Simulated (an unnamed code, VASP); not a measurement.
**Sb: VASP beside the unnamed code**

File INCAR:

```
ALGO = Normal ; EDIFF = 1E-7
EDIFFG = -0.005 ; ENCUT = 500
GGA = PS ; GGA_COMPAT = False
IBRION = 2 ; ISIF = 3
ISMEAR = -1 ; LASPH = True
LCHARG = False ; LREAL = False
LWAVE = False ; NELM = 120
NELMIN = 4 ; NSW = 60
PREC = Accurate ; SIGMA = 0.05
```

Contents of KPOINTS:

```
k-points
0
Gamma
  14 14 14
```

File POSCAR:

```
Sb
1.0
    3.1154964611      0.0000000000      0.0000000000
    0.0000000000      3.1154964611      0.0000000000
    0.0000000000      0.0000000000      3.1154964611
Sb
1
Direct
    0.0000000000      0.0000000000      0.0000000000
```

Input for the unnamed code:

```yaml
crystal:
  lattice:
    - [3.1154964611, 0.0, 0.0]
    - [0.0, 3.1154964611, 0.0]
    - [0.0, 0.0, 3.1154964611]
  atoms:
    - { symbol: Sb, position: [0.0, 0.0, 0.0] }
kpoints:
  mp_grid: { grid: [14, 14, 14] }
scf:
  occupations: { method: fermi_dirac, width: 0.05 }
hamiltonian:
  xc: pbesol
  pseudopotentials: { kind: paw }
output:
  forces: true
  stress: true
relax:
  f_tol: 0.005
  max_steps: 40
  cell: {}
```

Alike in both runs: task relaxation of cell and atoms; functional PBEsol; k mesh 14 × 14 × 14; occupations fermi-dirac, width 0.05 eV; no spin polarisation.

|  | VASP | unnamed code |
| --- | --- | --- |
| version | VASP 6.6.1 | unnamed code |
| potentials or method | VASP PAW PBE potentials, release 64 (Sb) | PAW with the unnamed code's default frozen-core files, scalar-relativistic |
| plane-wave cutoff (eV) | 500 | 420 |
| valence electrons in the cell | 5 | 15 |

```tsv
	VASP	unnamed code	unnamed code less VASP
relaxed volume (Å³/atom)	28.75	28.70	-0.055
relaxed length of the cell vector where the two differ most in proportion (Å)	3.064	3.062	-0.0019
```

VASP's potentials were made for PBE, not for PBEsol. VASP's potentials hold 5 valence electrons a cell and the unnamed code's 15, so a difference there can come from the potentials and not from the codes.

Spin-orbit coupling is off throughout.

Time and hardware:

|  | VASP | unnamed code |
| --- | --- | --- |
| wall time | not given | 12 s |
| run on | 1 core | 1 thread |
| processor | Intel Xeon 8259CL | Arm Neoverse V1 |
| launch command | `mpirun -np 1 vasp_std > vasp.out` | `dft run input.yaml --threads 1 --pin off --max-ram 2048MiB --backend cpu --events-out ev --progress --plain --runs-dir out` |

Each run was timed once on a host shared with other jobs, which can slow it. The unnamed code's time covers its whole relaxation, of 5 steps. The unnamed code was a development build.
